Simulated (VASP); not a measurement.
S, 2 atoms in the cell. Symmetry: Fd-3m, No. 227, cubic system. Conventional cell: a = 5.792 Å, b = 5.792 Å, c = 5.792 Å, α = 90.00°, β = 90.00°, γ = 90.00°. Within 3.3 Å of S (site symmetry -43m) lie 4 S at 2.51 Å. This isn't the form of S at room conditions, which is orthorhombic, of S8 rings.

- Program: VASP 6.6.1
- Task: single point
- Functional: LDA
- Potentials or basis: VASP PAW LDA potentials, release 64 (S)
- Cutoff: 520 eV
- k mesh: 12 × 12 × 12
- Occupations: fermi-dirac, width 0.05 eV
- Spin: no spin polarisation
- Dipole correction: no
- Further INCAR settings: ALGO = Normal; EDIFF = 1e-07; NBANDS = 13

Potentials or basis: VASP PAW LDA potentials, release 64 (S).

The run is started by

```bash
$ cat potpaw_LDA.64/S/POTCAR > POTCAR
$ mpirun -np 1 vasp_std > vasp.out
```

Hardware: 1 thread of AMD EPYC 7R13, on a shared host.

Question: How long does it take, and how much memory?

Answer: Run time: 52 s on 1 thread of AMD EPYC 7R13, on a shared host, peak memory 0.13 GiB. Counts: scf iterations 11, k points 72.
